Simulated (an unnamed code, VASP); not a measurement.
## Pb in VASP and in the unnamed code

Contents of INCAR:

```
PREC = Accurate ; ENCUT = 520
EDIFF = 1E-7 ; ISMEAR = -1
SIGMA = 0.1 ; LREAL = F
LASPH = T ; NELM = 60
ALGO = Normal ; ISIF = 2
LWAVE = F ; LCHARG = T
LELF = T ; LVHAR = T
NBANDS = 13
```

KPOINTS

```
regular mesh
0
Gamma
  11 11 11
```

Contents of POSCAR:

```
Pb
1.0
    0.0000000000      2.4375492138      2.4375492138
    2.4375492138      0.0000000000      2.4375492138
    2.4375492138      2.4375492138      0.0000000000
Pb
1
Direct
    0.0000000000      0.0000000000      0.0000000000
```

Input for the unnamed code:

```yaml
crystal:
  lattice:
    - [0.0, 2.4375492138, 2.4375492138]
    - [2.4375492138, 0.0, 2.4375492138]
    - [2.4375492138, 2.4375492138, 0.0]
  atoms:
    - { symbol: Pb, position: [0.0, 0.0, 0.0] }
hamiltonian:
  xc: lda
  pseudopotentials:
    kind: paw
    paw:
      Pb: "pseudopotentials/Pb.paw"
basis:
  ecutwfc: 500
  fft_grid_basis: typed
kpoints:
  mp_grid: { grid: [11, 11, 11], shift: [0, 0, 0] }
magnetization:
  spin_polarized: false
scf:
  occupations: { method: fermi_dirac, width: 0.1 }
  lower_state_search: "off"
output:
  stress: true
  write_density: true
  write_potential: true
  elf: true
  volumetric_format: npy
```

Alike in both runs: task single point; functional LDA; k mesh 11 × 11 × 11; occupations fermi-dirac, width 0.1 eV; no spin polarisation.

```csv
,VASP,unnamed code
version,VASP 6.6.1,unnamed code
potentials or method,"VASP PAW LDA potentials, release 64 (Pb_d), cutoff 520 eV","plane waves (500 eV) with PAW, scalar-relativistic"
valence electrons in the cell,14,14
```

|  | VASP | unnamed code | unnamed code less VASP |
| --- | --- | --- | --- |
| pressure (GPa) | 0.0 | 0.0 | -0.07 |

LDA's correlation is that of Perdew and Zunger in VASP and of Perdew and Wang (1992) in the unnamed code.

Neither program's run includes spin-orbit coupling.

Time and hardware:

|  | VASP | unnamed code |
| --- | --- | --- |
| wall time | not given | 1.8 s |
| run on | 1 core | 2 threads |
| processor | Intel Xeon 8259CL | Arm Neoverse N1 |
| launch command | `mpirun -np 1 vasp_std > vasp.out` | `dft run input.yaml --threads 2 --pin off --max-ram 5120MiB --backend cpu --events-out ev --progress --plain --runs-dir out` |

Each run was timed once on a host shared with other jobs, which can slow it. A time includes anything else that the run computed. The unnamed code was a development build.
